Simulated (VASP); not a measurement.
Input of a VASP 6.6.1 run:

INCAR

```
SYSTEM = Ti
PREC = Accurate
ENCUT = 500
EDIFF = 1E-7
ISMEAR = -1
SIGMA = 0.1
LREAL = .False.
LASPH = .True.
NELM = 120
ALGO = Normal
ISIF = 3
LWAVE = .False.
LCHARG = .False.
GGA = CA
IBRION = 2
NSW = 32
EDIFFG = -0.005
PSTRESS = 21.0
GGA_COMPAT = .False.
NELMIN = 4
```

File KPOINTS:

```
regular mesh
0
Gamma
  17 17 17
  0 0 0
```

POSCAR

```
Ti
1.0
    0.0000000000      1.9912294495      1.9912294495
    1.9912294495      0.0000000000      1.9912294495
    1.9912294495      1.9912294495      0.0000000000
Ti
1
Direct
    0.0000000000      0.0000000000      0.0000000000
```

Potentials or basis: VASP PAW LDA potentials, release 64 (Ti_sv).

Command:

```sh
$ cat potpaw_LDA.64/Ti_sv/POTCAR > POTCAR
$ mpirun -np 1 vasp_std > vasp.out
```

(1) What does it give for the relaxed cell?

(2) Estimate the relaxed volume.

(3) What does it give for the band gap on the k mesh?

(4) Predict the space group after relaxing (to 0.1 Å).

Answers

(1) a = 2.814 Å, b = 2.814 Å, c = 2.814 Å, α = 60.00°, β = 60.00°, γ = 60.00°.

(2) 15.76 Å³/atom.

(3) zero (bands 6 and 7 overlap by 1.40 eV).

(4) Fm-3m (No. 225).

Caveat: the cell is relaxed towards a set pressure, so the run minimises the enthalpy, not the energy.

Cost: the LDA cell relaxation behind this took 28 s on one MPI rank of Intel Xeon (Emerald Rapids). The host was shared, so the time is rough.
